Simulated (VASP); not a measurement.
A run of VASP 6.6.1 is set up as follows.

File INCAR:

```
SYSTEM = Si18N24O
PREC = Accurate
ENCUT = 520
EDIFF = 1E-6
ISMEAR = -1
SIGMA = 0.01
LREAL = Auto
LASPH = .TRUE.
NELM = 120
ALGO = Normal
ISIF = 2
LWAVE = .FALSE.
LCHARG = .TRUE.
GGA = PE
LELF = .TRUE.
LVHAR = .TRUE.
NELECT = 200.0
NBANDS = 126
GGA_COMPAT = .FALSE.
ISYM = -1
```

The input KPOINTS:

```
explicit points
1
Reciprocal
  0.25000000   0.25000000   0.25000000 1
```

The input POSCAR:

```
Si18N24O
1.0
    7.6633883300      0.0000000000      0.0000000000
   -3.8316941700      6.6366889800      0.0000000000
    0.0000000000      0.0000000000      8.7784169900
Si N O
18 24 1
Direct
    0.2313504810      0.8340645857      0.2521169313
    0.4071892065      0.2335982102      0.0835193296
    0.8258322728      0.5984424439      0.0886171412
    0.1736872205      0.4067026426      0.2499247062
    0.5807352044      0.7618212186      0.2461153168
    0.7662956457      0.1728317063      0.0846454692
    0.2471759895      0.8267680755      0.5846518432
    0.4194654788      0.2494530746      0.4176394860
    0.8372735315      0.6423915657      0.4282115835
    0.1857140985      0.4217860919      0.5832826714
    0.6446109337      0.7910521749      0.5661803511
    0.7712620986      0.1872237873      0.4186036978
    0.2361168369      0.8274355605      0.9175465731
    0.4076932573      0.2336294661      0.7498713608
    0.8366933334      0.5952429773      0.7517977524
    0.1752394730      0.4070596612      0.9161942516
    0.5971058075      0.7685310639      0.9093490924
    0.7696753973      0.1783887583      0.7490887720
    0.3226993327      0.6683750004      0.2394928584
    0.6681177018      0.3357830472      0.0859438091
    0.9699647807      0.6866450116      0.2524508596
    0.3056640294      0.9741062318      0.0822979786
    0.6666856513      0.7008339421      0.0788589020
    0.3197593291      0.2903190247      0.2464919325
    0.0291131568      0.3298299192      0.0823899048
    0.7002470550      0.0295963621      0.2520162093
    0.3578620325      0.6784735627      0.5850786086
    0.6788466879      0.3517185745      0.4181199287
    0.9878104000      0.6402380053      0.5928841517
    0.3102791472      0.9786576821      0.4179971988
    0.5994603804      0.6341171007      0.3978472872
    0.3296059885      0.2998823485      0.5862720603
    0.0363135238      0.3358611191      0.4167885635
    0.6894157829      0.0416234094      0.5837102518
    0.3361517654      0.6674351280      0.9141358213
    0.6683134606      0.3363186408      0.7570644450
    0.9737402917      0.6701242948      0.9233664818
    0.3030261240      0.9727509257      0.7528822161
    0.6820284743      0.7038456229      0.7487156497
    0.3308797411      0.3011663631      0.9173259997
    0.0341043650      0.3296264689      0.7507088691
    0.7013726902      0.0310393271      0.9158801486
   -0.1074521844     -0.1214885503      0.5021485375
```

Potentials or basis: VASP PAW PBE potentials, release 64 (Si, N, O).

The run is started by

```bash
$ cat potpaw_PBE.64/Si/POTCAR potpaw_PBE.64/N/POTCAR potpaw_PBE.64/O/POTCAR > POTCAR
$ mpirun -np 1 vasp_std > vasp.out
```

Estimate the largest force.

0.089 eV/Å.

Forces on the atoms (eV/Å):
```
Si   0.002 -0.005 -0.005
Si   0.001 -0.005 -0.002
Si  -0.003 -0.001 -0.001
Si   0.001 -0.002 -0.003
Si  -0.007  0.011 -0.016
Si   0.003  0.008 -0.006
Si  -0.007  0.014  0.001
Si  -0.018 -0.006  0.003
Si   0.043 -0.068 -0.039
Si   0.004 -0.022  0.000
Si  -0.073 -0.008  0.043
Si   0.013 -0.006  0.003
Si  -0.002 -0.001  0.000
Si  -0.002 -0.002  0.002
Si  -0.008 -0.009  0.011
Si   0.006 -0.001  0.001
Si  -0.002  0.006  0.001
Si   0.003  0.003  0.003
N    0.000  0.001  0.002
N   -0.001  0.001 -0.001
N    0.002  0.002  0.002
N   -0.001  0.001  0.003
N    0.001  0.001  0.003
N    0.001  0.005 -0.001
N    0.001 -0.002  0.000
N    0.001 -0.009  0.002
N    0.006  0.004  0.000
N    0.002  0.008 -0.001
N   -0.003  0.010 -0.002
N    0.001  0.001  0.000
N    0.009  0.010  0.005
N    0.000  0.004  0.001
N   -0.006 -0.002  0.000
N    0.008 -0.005 -0.004
N    0.000  0.000  0.001
N   -0.001  0.004  0.000
N   -0.001  0.001 -0.002
N    0.000  0.000 -0.002
N    0.003  0.001 -0.001
N    0.000  0.000  0.002
N   -0.006 -0.001 -0.001
N    0.003 -0.004  0.000
O    0.028  0.061 -0.001
```

Caveat: the cell carries a net charge on a neutralising background, which shifts energy and pressure.

Run time: the PBE single point behind this (43 atoms in its input) took 3.2 min of wall time on one MPI rank of Intel Xeon Platinum 8259CL (Skylake/Cascade Lake). The host was shared with other jobs.
